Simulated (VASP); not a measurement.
# AlCo3 (Pm-3m) in VASP: a series of runs

The runs below take AlCo3 through single point, with PBEsol.

Everything below comes from runs of VASP 6.6.1. Logs are shortened: lines on timing, memory, paths and dates and some standing lists are left out, and cuts for length are marked.

## (1) The cell of the first run

It takes space group Pm-3m (No. 221, cubic). The conventional cell has a = 3.690 Å, b = 3.690 Å, c = 3.690 Å, α = 90.00°, β = 90.00°, γ = 90.00°. Within 3.4 Å of Al (site symmetry m-3m) lie 12 Co at 2.61 Å. Within 3.4 Å of Co (site symmetry 4/mmm) lie 4 Al at 2.61 Å and 8 Co at 2.61 Å.

## (2) Single point, PBEsol

The input, INCAR:

```
SYSTEM = AlCo3
PREC = Accurate
ENCUT = 520
EDIFF = 1E-7
ISMEAR = 0
SIGMA = 0.1
LREAL = .FALSE.
LASPH = .TRUE.
NELM = 100
ALGO = Normal
ISIF = 2
LWAVE = .FALSE.
LCHARG = .FALSE.
GGA = PS
NBANDS = 23
```

The input, KPOINTS:

```
Automatic mesh
0
G
  12 12 12
  0 0 0
```

The input, POSCAR:

```
AlCo3
1.0
    3.6903477342      0.0000000000      0.0000000000
    0.0000000000      3.6903477342      0.0000000000
    0.0000000000      0.0000000000      3.6903477342
Al Co
1 3
Direct
    0.0000000000      0.0000000000      0.0000000000
    0.5000000000      0.5000000000      0.0000000000
    0.5000000000      0.0000000000      0.5000000000
    0.0000000000      0.5000000000      0.5000000000
```

Potentials or basis: VASP PAW PBE potentials, release 64 (Al, Co).

On the command line:

```
> cat potpaw_PBE.64/Al/POTCAR potpaw_PBE.64/Co/POTCAR > POTCAR
> mpirun -np 1 vasp_std > vasp.out
```

OUTCAR:

```text
SYSTEM = AlCo3
   PREC = Accurate
   ENCUT = 520
   EDIFF = 1E-7
   ISMEAR = 0
   LREAL = .FALSE.
   LASPH = .TRUE.
   NELM = 100
   ISIF = 2
   GGA = PS

 ion  position               nearest neighbor table
   1  0.000  0.000  0.000-   2 2.61   3 2.61   4 2.61   3 2.61   4 2.61   2 2.61   4 2.61   4 2.61
                             2 2.61   3 2.61   3 2.61   2 2.61
   2  0.500  0.500  0.000-   1 2.61   3 2.61   4 2.61   3 2.61   4 2.61   1 2.61   3 2.61   3 2.61
                             1 2.61   4 2.61   4 2.61   1 2.61
   3  0.500  0.000  0.500-   1 2.61   2 2.61   4 2.61   1 2.61   2 2.61   2 2.61   4 2.61   2 2.61
                             1 2.61   4 2.61   1 2.61   4 2.61
   4  0.000  0.500  0.500-   1 2.61   2 2.61   3 2.61   1 2.61   2 2.61   1 2.61   3 2.61   1 2.61
                             2 2.61   3 2.61   2 2.61   3 2.61

  LATTYP: Found a simple cubic cell.
 ALAT       =     3.6903477342

  Lattice vectors:

 A1 = (   3.6903477342,   0.0000000000,   0.0000000000)
 A2 = (   0.0000000000,   3.6903477342,   0.0000000000)
 A3 = (   0.0000000000,   0.0000000000,   3.6903477342)

Analysis of symmetry for initial positions (statically):
=====================================================================
 Subroutine PRICEL returns:
 Original cell was already a primitive cell.

 Routine SETGRP: Setting up the symmetry group for a
 simple cubic supercell.

 Subroutine GETGRP returns: Found 48 space group operations
 (whereof 48 operations were pure point group operations)
 out of a pool of 48 trial point group operations.

The static configuration has the point symmetry O_h .

Analysis of symmetry for dynamics (positions and initial velocities):
=====================================================================
 Subroutine PRICEL returns:
 Original cell was already a primitive cell.

 Routine SETGRP: Setting up the symmetry group for a
 simple cubic supercell.

 Subroutine GETGRP returns: Found 48 space group operations
 (whereof 48 operations were pure point group operations)
 out of a pool of 48 trial point group operations.

The dynamic configuration has the point symmetry O_h .

 Subroutine INISYM returns: Found 48 space group operations
 (whereof 48 operations are pure point group operations),
 and found     1 'primitive' translations

----------------------------------------------------------------------------------------

                                     Primitive cell

  volume of cell :      50.2576

  direct lattice vectors                    reciprocal lattice vectors
     3.690347734  0.000000000  0.000000000     0.270977174  0.000000000  0.000000000
     0.000000000  3.690347734  0.000000000     0.000000000  0.270977174  0.000000000
     0.000000000  0.000000000  3.690347734     0.000000000  0.000000000  0.270977174

  length of vectors
     3.690347734  3.690347734  3.690347734     0.270977174  0.270977174  0.270977174

  position of ions in fractional coordinates (direct lattice)
     0.000000000  0.000000000  0.000000000
     0.500000000  0.500000000  0.000000000
     0.500000000  0.000000000  0.500000000
     0.000000000  0.500000000  0.500000000

  ion indices of the primitive-cell ions
   primitive index   ion index
                 1           1
                 2           2
                 3           3
                 4           4

----------------------------------------------------------------------------------------

 KPOINTS: Automatic mesh

Automatic generation of k-mesh.
 Grid dimensions read from file:
 generate k-points for:   12   12   12

 Generating k-lattice:

  Cartesian coordinates                     Fractional coordinates (reciprocal lattice)
     0.022581431  0.000000000  0.000000000     0.083333333  0.000000000  0.000000000
     0.000000000  0.022581431  0.000000000     0.000000000  0.083333333  0.000000000
     0.000000000  0.000000000  0.022581431     0.000000000  0.000000000  0.083333333

  Length of vectors
     0.022581431  0.022581431  0.022581431

  Shift w.r.t. Gamma in fractional coordinates (k-lattice)
     0.000000000  0.000000000  0.000000000

 Subroutine IBZKPT returns following result:
 ===========================================

 Found     84 irreducible k-points:

 Following reciprocal coordinates:
            Coordinates               Weight
  0.000000  0.000000  0.000000      1.000000
  0.083333  0.000000  0.000000      6.000000
  0.166667  0.000000  0.000000      6.000000
  0.250000  0.000000  0.000000      6.000000
  0.333333  0.000000  0.000000      6.000000
  0.416667  0.000000  0.000000      6.000000
[... 16 lines left out ...]
  0.333333  0.333333  0.000000     12.000000
  0.416667  0.333333  0.000000     24.000000
 [... further k-points ...]
   k-points           NKPTS =     84   k-points in BZ     NKDIM =     84   number of bands    NBANDS=     23
   number of dos      NEDOS =    301   number of ions     NIONS =      4
   total plane-waves  NPLWV =  21952
   dimension x,y,z NGX =    28 NGY =   28 NGZ =   28
   dimension x,y,z NGXF=    56 NGYF=   56 NGZF=   56
   ions per type =               1   3
   NGX,Y,Z   is equivalent  to a cutoff of  12.61, 12.61, 12.61 a.u.
   NGXF,Y,Z  is equivalent  to a cutoff of  25.23, 25.23, 25.23 a.u.
 SYSTEM =  AlCo3
   PREC   = accura    normal or accurate (medium, high low for compatibility)
   ISTART =      0    job   : 0-new  1-cont  2-samecut
   ICHARG =      2    charge: 1-file 2-atom 10-const
   ISPIN  =      1    spin polarized calculation?
   LNONCOLLINEAR =      F non collinear calculations
   LSORBIT =      F    spin-orbit coupling
   LASPH  =      T    aspherical Exc in radial PAW
   ENCUT  =  520.0 eV  38.22 Ry    6.18 a.u.   6.86  6.86  6.86*2*pi/ulx,y,z
   NELM   =    100;   NELMIN=  2; NELMDL= -5     # of ELM steps
   EDIFF  = 0.1E-06   stopping-criterion for ELM
   LREAL  =      F    real-space projection
   EDIFFG = 0.1E-05   stopping-criterion for IOM
   NSW    =      0    number of steps for IOM
   IBRION =     -1    ionic relax: 0-MD 1-quasi-New 2-CG
   NFREE  =      0    steps in history (QN), initial steepest desc. (CG)
   ISIF   =      2    stress and relaxation
   ISYM   =      2    0-nonsym 1-usesym 2-fastsym
   POTIM  = 0.5000    time-step for ionic-motion
   TEBEG  =    0.0;   TEEND  =   0.0 temperature during run
   PSTRESS=    0.0 pullay stress
   NELECT =      30.0000    total number of electrons
   NUPDOWN=      -1.0000    fix difference up-down
   EMIN   =  10.00;   EMAX   =-10.00  energy-range for DOS
   EFERMI =   0.00;   METHOD = LEGACY
   ISMEAR =     0;   SIGMA  =   0.10  broadening in eV -4-tet -1-fermi 0-gaus
   EFERMI_NEDOS =   21; number of points for ismear=-14 and -15
   IALGO  =     38    algorithm
   IMIX   =      4    mixing-type and parameters
     AMIX     =   0.40;   BMIX     =  1.00
     AMIX_MAG =   1.60;   BMIX_MAG =  1.00
  volume/ion in A,a.u.               =      12.56        84.79
  Fermi-wavevector in a.u.,A,eV,Ry     =   1.378419  2.604834 25.851604  1.900039
  Thomas-Fermi vector in A             =   2.503482
   LORBIT       =      0    0 simple, 1 ext, 2 COOP (PROOUT), +10 PAW based schemes
   GGA     = PS    functional components
   LHFCALC =     F    Hartree Fock is set to
   AEXX    =    0.0000 exact exchange contribution
   IVDW    =     0    specifies the selected vdW correction
   LEPSILON=     F    determine dielectric tensor
   LRPA    =     F    only Hartree local field effects (RPA)
 non-spin polarized calculation
 Gauss-broadening in eV      SIGMA  =   0.10
  energy-cutoff  :      520.00
  volume of cell :       50.26
 maximum number of plane-waves:      1376
 NGX is ok and might be reduce to    28
   NGX = 13   NGY = 13   NGZ = 13

 number of electron      29.9999975 magnetization

 Free energy of the ion-electron system (eV)
  ---------------------------------------------------
  ext. energy  EPLUGINS =         0.00000000
  ---------------------------------------------------
  free energy    TOTEN  =       -27.20640011 eV

  energy without entropy =      -27.16062798  energy(sigma->0) =      -27.18351404

 E-fermi :   8.4255     XC(G=0): -12.3628

 val. band max:        8.4237518700   @ k =   0.4167   0.1667   0.1667
 cond. band min:       8.4271389529   @ k =   0.3333   0.1667   0.0000
 fundamental gap:      0.0033870829
 Fermi energy:         8.4255329176

 k-point     1 :       0.0000    0.0000    0.0000
  band No.  band energies     occupation
      1      -0.6948      2.00000
      2       4.7268      2.00000
      3       5.5070      2.00000
      4       5.5070      2.00000
      5       5.8669      2.00000
      6       5.8669      2.00000
[... 15 lines left out ...]
     22      15.2279      0.00000
     23      19.8368      0.00000

 k-point     2 :       0.0833    0.0000    0.0000
  band No.  band energies     occupation
      1      -0.6159      2.00000
      2       4.7508      2.00000
      3       5.4480      2.00000
      4       5.5591      2.00000
      5       5.8784      2.00000
      6       5.8784      2.00000
[... 15 lines left out ...]
     22      15.6466      0.00000
     23      19.5739      0.00000

 k-point     3 :       0.1667    0.0000    0.0000
  band No.  band energies     occupation
      1      -0.3809      2.00000
      2       4.7668      2.00000
      3       5.2858      2.00000
      4       5.7095      2.00000
      5       5.9108      2.00000
      6       5.9108      2.00000
[... 15 lines left out ...]
     22      16.8322      0.00000
     23      18.5770      0.00000

 k-point     4 :       0.2500    0.0000    0.0000
  band No.  band energies     occupation
      1       0.0040      2.00000
      2       4.4711      2.00000
      3       5.2404      2.00000
      4       5.9400      2.00000
      5       5.9582      2.00000
      6       5.9582      2.00000
[... 15 lines left out ...]
     22      17.3649      0.00000
     23      17.3649      0.00000

 k-point     5 :       0.3333    0.0000    0.0000
  band No.  band energies     occupation
      1       0.5255      2.00000
      2       3.7901      2.00000
      3       5.3775      2.00000
      4       6.0096      2.00000
      5       6.0096      2.00000
      6       6.1190      2.00000
[... 15 lines left out ...]
     22      16.1587      0.00000
     23      16.1587      0.00000

 k-point     6 :       0.4167    0.0000    0.0000
  band No.  band energies     occupation
      1       1.1464      2.00000
      2       2.9938      2.00000
      3       5.5215      2.00000
      4       6.0502      2.00000
      5       6.0502      2.00000
      6       6.1982      2.00000
[... 15 lines left out ...]
     22      15.0128      0.00000
     23      15.4700      0.00000

 k-point     7 :       0.5000    0.0000    0.0000
  band No.  band energies     occupation
      1       1.6012      2.00000
      2       2.4689      2.00000
      3       5.5815      2.00000
      4       6.0658      2.00000
      5       6.0658      2.00000
      6       6.2302      2.00000
[... 353 lines left out ...]
     22      16.8979      0.00000
     23      18.4450      0.00000

 k-point    21 :       0.4167    0.2500    0.0000
  band No.  band energies     occupation
      1       1.7509      2.00000
      2       3.5429      2.00000
      3       5.3065      2.00000
      4       5.8247      2.00000
      5       5.9976      2.00000
      6       6.3823      2.00000
[... 15 lines left out ...]
     22      15.8040      0.00000
     23      18.1328      0.00000

 k-point    22 :       0.5000    0.2500    0.0000
  band No.  band energies     occupation
      1       2.1544      2.00000
      2       3.0830      2.00000
      3       5.3874      2.00000
      4       5.8222      2.00000
      5       6.0264      2.00000
      6       6.3302      2.00000
[... 15 lines left out ...]
     22      15.7059      0.00000
     23      17.9834      0.00000

 k-point    23 :       0.3333    0.3333    0.0000
  band No.  band energies     occupation
      1       1.6429      2.00000
      2       4.5357      2.00000
      3       4.5769      2.00000
      4       5.8643      2.00000
      5       5.9642      2.00000
      6       6.3134      2.00000
[... 15 lines left out ...]
     22      17.2003      0.00000
     23      17.6243      0.00000

 k-point    24 :       0.4167    0.3333    0.0000
  band No.  band energies     occupation
      1       2.1889      2.00000
      2       3.9083      2.00000
      3       4.8169      2.00000
      4       5.8798      2.00000
      5       5.9899      2.00000
      6       6.4304      2.00000
[... 15 lines left out ...]
     22      16.3182      0.00000
     23      17.9581      0.00000

 [... further k-points ...]
[... 5 lines left out ...]
  --------------------------------------------------------------------------------------
  -------------------------------------------------------------------------------------
  Total       -8.1899893     -8.1899893     -8.1899893     -0.0000000     -0.0000000     -0.0000000
  in kB     -261.0910857   -261.0910857   -261.0910857     -0.0000000     -0.0000000     -0.0000000
  external PRESSURE =    -261.0910857 kB  Pullay stress =       0.0000000 kB

 VOLUME and BASIS-vectors are now :
 -----------------------------------------------------------------------------
  energy-cutoff  :      520.00
  volume of cell :       50.26
      direct lattice vectors                 reciprocal lattice vectors
     3.690347734  0.000000000  0.000000000     0.270977174  0.000000000  0.000000000
     0.000000000  3.690347734  0.000000000     0.000000000  0.270977174  0.000000000
     0.000000000  0.000000000  3.690347734     0.000000000  0.000000000  0.270977174

 POSITION                                       TOTAL-FORCE (eV/Angst)
 -----------------------------------------------------------------------------------
      0.00000      0.00000      0.00000         0.000000      0.000000      0.000000
      1.84517      1.84517      0.00000         0.000000      0.000000      0.000000
      1.84517      0.00000      1.84517         0.000000      0.000000      0.000000
      0.00000      1.84517      1.84517         0.000000      0.000000      0.000000
 -----------------------------------------------------------------------------------
    total drift:                                0.000000      0.000000      0.000000

  FREE ENERGIE OF THE ION-ELECTRON SYSTEM (eV)
  ---------------------------------------------------
  free  energy   TOTEN  =       -27.2064001061 eV

  energy  without entropy=      -27.1606279756  energy(sigma->0) =      -27.18351404
```

Run time: 37 s. Hardware: 1 thread of Intel Xeon 6975P-C (Granite Rapids), shared host; peak memory 0.21 GiB.

Results:

* Free energy: -27.2064 eV
* Pressure: -26.1 GPa
* Band gap on the k mesh: zero (bands 15 and 16 overlap by 0.88 eV)

Levels at points of the mesh, in eV from the Fermi level:
```
           k point  band 12  band 13  band 14  band 15  band 16  band 17  band 18  band 19
(0.00, 0.00, 0.00)     0.05     0.44     0.62     0.62     0.62     1.00     1.00     1.00
(0.50, 0.00, 0.00)    -0.58    -0.52    -0.52    -0.36     0.12     0.62     5.40     5.40
(0.50, 0.50, 0.00)    -0.67    -0.67    -0.62    -0.27    -0.26     0.02     1.40     1.40
(0.50, 0.50, 0.50)    -0.68    -0.68    -0.36    -0.36     0.10     0.45     0.45     0.45
```

Caveat: the cell stands under tension; the PAW data sets were made with another functional, which shifts forces and pressure a little; the run has no spin polarisation.

## (3) Single point, PBEsol

This run uses another cell than the first one, of 13.48 Å³/atom.

The input, INCAR:

```
SYSTEM = AlCo3
PREC = Accurate
ENCUT = 520
EDIFF = 1E-7
ISMEAR = 0
SIGMA = 0.1
LREAL = .False.
LASPH = .True.
NELM = 60
ALGO = Normal
ISIF = 2
LWAVE = .False.
LCHARG = .True.
GGA = PS
LELF = .True.
LVHAR = .True.
NBANDS = 23
```

The input, KPOINTS:

```
Automatic mesh
0
Gamma
  12 12 12
  0 0 0
```

The input, POSCAR:

```
AlCo3
1.0
    3.7777255043      0.0000000000      0.0000000000
    0.0000000000      3.7777255043      0.0000000000
    0.0000000000      0.0000000000      3.7777255043
Al Co
1 3
Direct
    0.0000000000      0.0000000000      0.0000000000
    0.5000000000      0.5000000000      0.0000000000
    0.5000000000      0.0000000000      0.5000000000
    0.0000000000      0.5000000000      0.5000000000
```

Potentials or basis: VASP PAW PBE potentials, release 64 (Al, Co).

On the command line:

```
> cat potpaw_PBE.64/Al/POTCAR potpaw_PBE.64/Co/POTCAR > POTCAR
> mpirun -np 1 vasp_std > vasp.out
```

Wall time 38 s (1 thread of Intel Xeon 6975P-C (Granite Rapids), shared host); peak memory 0.22 GiB.

Results (log left out):

| Quantity | Value |
| --- | --- |
| Free energy | -26.5429 eV |
| Pressure | -31.6 GPa |
| Band gap on the k mesh | zero (bands 15 and 16 overlap by 0.79 eV) |

Levels at points of the mesh, in eV from the Fermi level:
```tsv
k point	band 12	band 13	band 14	band 15	band 16	band 17	band 18	band 19
(0.00, 0.00, 0.00)	0.04	0.39	0.56	0.56	0.56	0.97	0.97	0.97
(0.50, 0.00, 0.00)	-0.52	-0.47	-0.47	-0.33	0.10	0.56	5.05	5.05
(0.50, 0.50, 0.00)	-0.60	-0.60	-0.57	-0.25	-0.23	0.02	1.26	1.26
(0.50, 0.50, 0.50)	-0.61	-0.61	-0.32	-0.32	0.18	0.40	0.40	0.40
```

Caveat: the cell stands under tension; the PAW data sets were made with another functional, which shifts forces and pressure a little; the run has no spin polarisation.

[end of part 1 of 2]
